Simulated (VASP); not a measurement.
# TiAl (P4/mmm) in VASP: notebook

The runs below take TiAl through single point, relaxation of cell and atoms, with PBE.

Everything below comes from runs of VASP 6.6.1. Logs are shortened: lines on timing, memory, paths and dates and some standing lists are left out, and cuts for length are marked.

## 1. The cell of the first run

It takes space group P4/mmm (No. 123, tetragonal). The conventional cell has a = 2.822 Å, b = 2.822 Å, c = 4.077 Å, α = 90.00°, β = 90.00°, γ = 90.00°. Within 3.7 Å of Ti (site symmetry 4/mmm) lie 4 Ti at 2.82 Å and 8 Al at 2.85 Å. Within 3.7 Å of Al (site symmetry 4/mmm) lie 4 Al at 2.82 Å and 8 Ti at 2.85 Å.

## 2. Single point, PBE

File INCAR:

```
PREC = Accurate
ENCUT = 520
EDIFF = 1E-6
ISMEAR = 0
SIGMA = 0.1
LREAL = False
LASPH = True
NELM = 100
ALGO = Normal
ISIF = 2
LWAVE = False
LCHARG = False
GGA = PE
NBANDS = 14
```

File KPOINTS:

```
Automatic mesh
0
Gamma
  14 14 10
```

File POSCAR:

```
TiAl
1.0
    2.8218941328      0.0000000000      0.0000000000
    0.0000000000      2.8218941328      0.0000000000
    0.0000000000      0.0000000000      4.0772956535
Ti Al
1 1
Direct
    0.5000000000      0.5000000000      0.5000000000
    0.0000000000      0.0000000000      0.0000000000
```

Potentials or basis: VASP PAW PBE potentials, release 64 (Ti_sv, Al).

Run with:

```sh
$ cat potpaw_PBE.64/Ti_sv/POTCAR potpaw_PBE.64/Al/POTCAR > POTCAR
$ mpirun -np 1 vasp_std > vasp.out
```

OUTCAR:

```text
PREC = Accurate
   ENCUT = 520
   EDIFF = 1E-6
   ISMEAR = 0
   LREAL = False
   LASPH = True
   NELM = 100
   ISIF = 2
   GGA = PE

 ion  position               nearest neighbor table
   1  0.500  0.500  0.500-   2 2.85   2 2.85   2 2.85   2 2.85   2 2.85   2 2.85   2 2.85   2 2.85

   2  0.000  0.000  0.000-   1 2.85   1 2.85   1 2.85   1 2.85   1 2.85   1 2.85   1 2.85   1 2.85

  LATTYP: Found a simple tetragonal cell.
 ALAT       =     2.8218941328
 C/A-ratio  =     1.4448790286

  Lattice vectors:

 A1 = (   2.8218941328,   0.0000000000,   0.0000000000)
 A2 = (   0.0000000000,   2.8218941328,   0.0000000000)
 A3 = (   0.0000000000,   0.0000000000,   4.0772956535)

Analysis of symmetry for initial positions (statically):
=====================================================================
 Subroutine PRICEL returns:
 Original cell was already a primitive cell.

 Routine SETGRP: Setting up the symmetry group for a
 simple tetragonal supercell.

 Subroutine GETGRP returns: Found 16 space group operations
 (whereof 16 operations were pure point group operations)
 out of a pool of 16 trial point group operations.

The static configuration has the point symmetry D_4h.

Analysis of symmetry for dynamics (positions and initial velocities):
=====================================================================
 Subroutine PRICEL returns:
 Original cell was already a primitive cell.

 Routine SETGRP: Setting up the symmetry group for a
 simple tetragonal supercell.

 Subroutine GETGRP returns: Found 16 space group operations
 (whereof 16 operations were pure point group operations)
 out of a pool of 16 trial point group operations.

The dynamic configuration has the point symmetry D_4h.

 Subroutine INISYM returns: Found 16 space group operations
 (whereof 16 operations are pure point group operations),
 and found     1 'primitive' translations

----------------------------------------------------------------------------------------

                                     Primitive cell

  volume of cell :      32.4679

  direct lattice vectors                    reciprocal lattice vectors
     2.821894133  0.000000000  0.000000000     0.354371905  0.000000000  0.000000000
     0.000000000  2.821894133  0.000000000     0.000000000  0.354371905  0.000000000
     0.000000000  0.000000000  4.077295654     0.000000000  0.000000000  0.245260605

  length of vectors
[... 92 lines left out ...]
   PSTRESS=    0.0 pullay stress
   NELECT =      15.0000    total number of electrons
   NUPDOWN=      -1.0000    fix difference up-down
   EMIN   =  10.00;   EMAX   =-10.00  energy-range for DOS
   EFERMI =   0.00;   METHOD = LEGACY
   ISMEAR =     0;   SIGMA  =   0.10  broadening in eV -4-tet -1-fermi 0-gaus
   EFERMI_NEDOS =   21; number of points for ismear=-14 and -15
   IALGO  =     38    algorithm
   IMIX   =      4    mixing-type and parameters
     AMIX     =   0.40;   BMIX     =  1.00
     AMIX_MAG =   1.60;   BMIX_MAG =  1.00
  volume/ion in A,a.u.               =      16.23       109.55
  Fermi-wavevector in a.u.,A,eV,Ry     =   1.265573  2.391587 21.792129  1.601676
  Thomas-Fermi vector in A             =   2.398820
   LORBIT       =      0    0 simple, 1 ext, 2 COOP (PROOUT), +10 PAW based schemes
   GGA     = PE    functional components
   LHFCALC =     F    Hartree Fock is set to
   AEXX    =    0.0000 exact exchange contribution
   IVDW    =     0    specifies the selected vdW correction
   LEPSILON=     F    determine dielectric tensor
   LRPA    =     F    only Hartree local field effects (RPA)
 non-spin polarized calculation
 Gauss-broadening in eV      SIGMA  =   0.10
  energy-cutoff  :      520.00
  volume of cell :       32.47
 maximum number of plane-waves:       900
 NGX is ok and might be reduce to    24
   NGX = 11   NGY = 11   NGZ = 15

 number of electron      15.0000001 magnetization

 Free energy of the ion-electron system (eV)
  ---------------------------------------------------
  ext. energy  EPLUGINS =         0.00000000
  ---------------------------------------------------
  free energy    TOTEN  =       -12.39555499 eV

  energy without entropy =      -12.38701023  energy(sigma->0) =      -12.39128261

 E-fermi :   8.3256     XC(G=0): -11.0333

 val. band max:        8.3216507268   @ k =   0.2143   0.1429   0.5000
 cond. band min:       8.3526767734   @ k =   0.3571   0.1429   0.2000
 fundamental gap:      0.0310260465
 Fermi energy:         8.3256200410

 k-point     1 :       0.0000    0.0000    0.0000
  band No.  band energies     occupation
      1     -48.3155      2.00000
      2     -24.7121      2.00000
      3     -24.2667      2.00000
      4     -24.2667      2.00000
      5      -0.7224      2.00000
      6       6.4466      2.00000
      7       7.4762      2.00000
      8       7.9250      2.00000
      9      10.4734      0.00000
     10      10.4734      0.00000
     11      11.6201      0.00000
     12      14.4411      0.00000
     13      16.7053      0.00000
     14      16.7053      0.00000
[... 377 lines left out ...]
      1     -48.2464      2.00000
      2     -24.6442      2.00000
      3     -24.6310      2.00000
      4     -24.4125      2.00000
      5       2.4567      2.00000
      6       6.5798      2.00000
      7       7.2305      2.00000
      8       8.2979      1.30503
      9       9.2779      0.00000
     10       9.6621      0.00000
     11      11.9039      0.00000
     12      14.1519      0.00000
     13      14.7785      0.00000
     14      15.2783      0.00000

 [... further k-points ...]

------------------------ aborting loop because EDIFF is reached ----------------------------------------

  FORCE on cell =-STRESS in cart. coord.  units (eV):
  Direction    XX          YY          ZZ          XY          YZ          ZX
  --------------------------------------------------------------------------------------
  -------------------------------------------------------------------------------------
  Total       -0.0086376     -0.0086376     -0.0036610      0.0000000      0.0000000      0.0000000
  in kB       -0.4262383     -0.4262383     -0.1806599      0.0000000      0.0000000      0.0000000
  external PRESSURE =      -0.3443788 kB  Pullay stress =       0.0000000 kB

 VOLUME and BASIS-vectors are now :
 -----------------------------------------------------------------------------
  energy-cutoff  :      520.00
  volume of cell :       32.47
      direct lattice vectors                 reciprocal lattice vectors
     2.821894133  0.000000000  0.000000000     0.354371905  0.000000000  0.000000000
     0.000000000  2.821894133  0.000000000     0.000000000  0.354371905  0.000000000
     0.000000000  0.000000000  4.077295654     0.000000000  0.000000000  0.245260605

 POSITION                                       TOTAL-FORCE (eV/Angst)
 -----------------------------------------------------------------------------------
      1.41095      1.41095      2.03865         0.000000      0.000000      0.000000
      0.00000      0.00000      0.00000         0.000000      0.000000      0.000000
 -----------------------------------------------------------------------------------
    total drift:                                0.000000      0.000000     -0.000000

  FREE ENERGIE OF THE ION-ELECTRON SYSTEM (eV)
  ---------------------------------------------------
  free  energy   TOTEN  =       -12.3955549906 eV

  energy  without entropy=      -12.3870102304  energy(sigma->0) =      -12.39128261
```

It took 50 s on 1 thread of Intel Xeon Platinum 8259CL at 2.50GHz (Skylake/Cascade Lake), shared host; peak memory 0.22 GiB.

Results:

| Property | Result |
| --- | --- |
| Free energy | -12.3956 eV |
| Pressure | 0.0 GPa |
| Band gap on the k mesh | zero (an odd number of electrons rules out a gap without spin polarisation) |

## 3. Relaxation of cell and atoms, PBE

This run uses another cell than the first one, of 15.64 Å³/atom.

File INCAR:

```
SYSTEM = TiAl
PREC = Accurate ; ENCUT = 600
EDIFF = 1E-7 ; ISMEAR = 0
SIGMA = 0.1 ; LREAL = .FALSE.
LASPH = .TRUE. ; NELM = 60
ALGO = Normal ; ISIF = 3
LWAVE = .FALSE. ; LCHARG = .FALSE.
GGA = PE ; IBRION = 2
NSW = 80 ; EDIFFG = -0.01
```

File KPOINTS:

```
Automatic mesh
0
G
  14 14 10
  0 0 0
```

File POSCAR:

```
TiAl
1.0
    2.8105265725      0.0000000000      0.0000000000
    0.0000000000      2.8105265725      0.0000000000
    0.0000000000      0.0000000000      3.9591554152
Ti Al
1 1
Direct
    0.5000000000      0.5000000000      0.5000000000
    0.0000000000      0.0000000000      0.0000000000
```

Potentials or basis: VASP PAW PBE potentials, release 64 (Ti_sv, Al).

Run with:

```sh
$ cat potpaw_PBE.64/Ti_sv/POTCAR potpaw_PBE.64/Al/POTCAR > POTCAR
$ mpirun -np 1 vasp_std > vasp.out
```

OUTCAR:

```text
SYSTEM = TiAl
   PREC = Accurate
   ENCUT = 600
   EDIFF = 1E-7
   ISMEAR = 0
   LREAL = .FALSE.
   LASPH = .TRUE.
   NELM = 60
   ISIF = 3
   GGA = PE
   IBRION = 2
   NSW = 80
   EDIFFG = -0.01

 ion  position               nearest neighbor table
   1  0.500  0.500  0.500-   2 2.81   2 2.81   2 2.81   2 2.81   2 2.81   2 2.81   2 2.81   2 2.81

   2  0.000  0.000  0.000-   1 2.81   1 2.81   1 2.81   1 2.81   1 2.81   1 2.81   1 2.81   1 2.81

  LATTYP: Found a simple tetragonal cell.
 ALAT       =     2.8105265725
 C/A-ratio  =     1.4086881277

  Lattice vectors:

 A1 = (   2.8105265725,   0.0000000000,   0.0000000000)
 A2 = (   0.0000000000,   2.8105265725,   0.0000000000)
 A3 = (   0.0000000000,   0.0000000000,   3.9591554152)

Analysis of symmetry for initial positions (statically):
[... 340 lines left out ...]
      3     -24.2683      2.00000
      4     -24.2683      2.00000
      5      -0.7222      2.00000
      6       6.4472      2.00000
      7       7.4756      2.00000
      8       7.9274      2.00000
      9      10.4718      0.00000
     10      10.4718      0.00000
     11      11.6179      0.00000
[... 309 lines left out ...]
 k-point    24 :       0.3571    0.2143    0.0000
  band No.  band energies     occupation
      1     -48.2471      2.00000
      2     -24.6453      2.00000
      3     -24.6321      2.00000
      4     -24.4139      2.00000
      5       2.4559      2.00000
      6       6.5782      2.00000
      7       7.2309      2.00000
      8       8.2966      1.31200
      9       9.2772      0.00000
     10       9.6606      0.00000
     11      11.9027      0.00000

 [... further k-points ...]

------------------------ aborting loop because EDIFF is reached ----------------------------------------

  FORCE on cell =-STRESS in cart. coord.  units (eV):
  Direction    XX          YY          ZZ          XY          YZ          ZX
  --------------------------------------------------------------------------------------
  -------------------------------------------------------------------------------------
  Total       -0.0158063     -0.0158063     -0.0050231      0.0000000     -0.0000000      0.0000000
  in kB       -0.7799325     -0.7799325     -0.2478568      0.0000000     -0.0000000      0.0000000
  external PRESSURE =      -0.6025740 kB  Pullay stress =       0.0000000 kB
[... 17 lines left out ...]
  FREE ENERGIE OF THE ION-ELECTRON SYSTEM (eV)
  ---------------------------------------------------
  free  energy   TOTEN  =       -12.3953322318 eV

  energy  without entropy=      -12.3867833448  energy(sigma->0) =      -12.39105779

 reached required accuracy - stopping structural energy minimisation
```

OSZICAR:

```text
N       E                     dE             d eps       ncg     rms          rms(c)
DAV:   1     0.107236923915E+03    0.10724E+03   -0.82710E+03  4752   0.153E+03
[... 53 lines left out ...]
DAV:   1    -0.124023544731E+02   -0.78642E-02   -0.34056E-01  4916   0.990E+00    0.599E-01
DAV:   2    -0.123969866077E+02    0.53679E-02   -0.15649E-02  4815   0.139E+00    0.294E-01
DAV:   3    -0.123954193207E+02    0.15673E-02   -0.28207E-03  5905   0.705E-01    0.834E-02
DAV:   4    -0.123953479601E+02    0.71361E-04   -0.34917E-04  5832   0.213E-01    0.289E-02
DAV:   5    -0.123953336485E+02    0.14312E-04   -0.58663E-05  5373   0.773E-02    0.710E-03
DAV:   6    -0.123953323839E+02    0.12647E-05   -0.41576E-06  5488   0.221E-02    0.242E-03
DAV:   7    -0.123953321813E+02    0.20252E-06   -0.36606E-07  5245   0.760E-03    0.478E-04
DAV:   8    -0.123953322318E+02   -0.50436E-07   -0.27895E-08  2870   0.163E-03
   5 F= -.12395332E+02 E0= -.12391058E+02  d E =-.239006E-02
```

It took 2.8 min on 1 thread of Intel Xeon Platinum 8259CL at 2.50GHz (Skylake/Cascade Lake), shared host; peak memory 0.24 GiB.

Results:

```
Free energy                           : -12.3953 eV
Relaxed volume                        : 16.24 Å³/atom
Relaxed cell                          : a = 2.822 Å, b = 2.822 Å, c = 4.077 Å, α = 90.00°, β = 90.00°, γ = 90.00°
Space group after relaxing (to 0.1 Å) : P4/mmm (No. 123)
Energy gained by relaxing             : 9.9 meV/atom
Ionic steps                           : 5
Pressure after relaxing               : -0.1 GPa
Band gap on the k mesh                : zero (an odd number of electrons rules out a gap without spin polarisation)
```

The path:
```
step  energy change (eV)  largest force (eV/Å)  pressure (GPa)  volume (Å³)
   1              0.0000                0.0000            4.48        31.27
   2             -0.0108                0.0000           -2.76        33.30
   3             -0.0175                0.0000           -0.18        32.50
   4             -0.0190                0.0000           -0.13        32.49
   5             -0.0199                0.0000           -0.06        32.47
```

Final structure:
```
Ti Al
1.0
     2.82225    0.00000    0.00000
     0.00000    2.82225    0.00000
     0.00000    0.00000    4.07654
Ti Al
1 1
Direct
  0.50000 0.50000 0.50000
  0.00000 0.00000 0.00000
```

Levels at points of the mesh, in eV from the Fermi level:
```tsv
k point	band 5	band 6	band 7	band 8	band 9	band 10	band 11
(0.00, 0.00, 0.00)	-9.05	-1.88	-0.85	-0.40	2.15	2.15	3.29
(0.50, 0.00, 0.00)	-4.57	-4.53	-1.71	-0.26	1.74	2.50	4.30
(0.50, 0.50, 0.00)	-3.18	-0.47	-0.47	-0.41	-0.22	-0.22	4.18
(0.00, 0.00, 0.50)	-7.59	-5.28	-0.68	0.61	1.80	1.80	3.31
(0.50, 0.00, 0.50)	-4.92	-2.95	-1.21	-1.16	1.35	1.79	2.28
(0.50, 0.50, 0.50)	-2.51	-2.26	-2.26	1.75	2.11	2.70	4.17
```
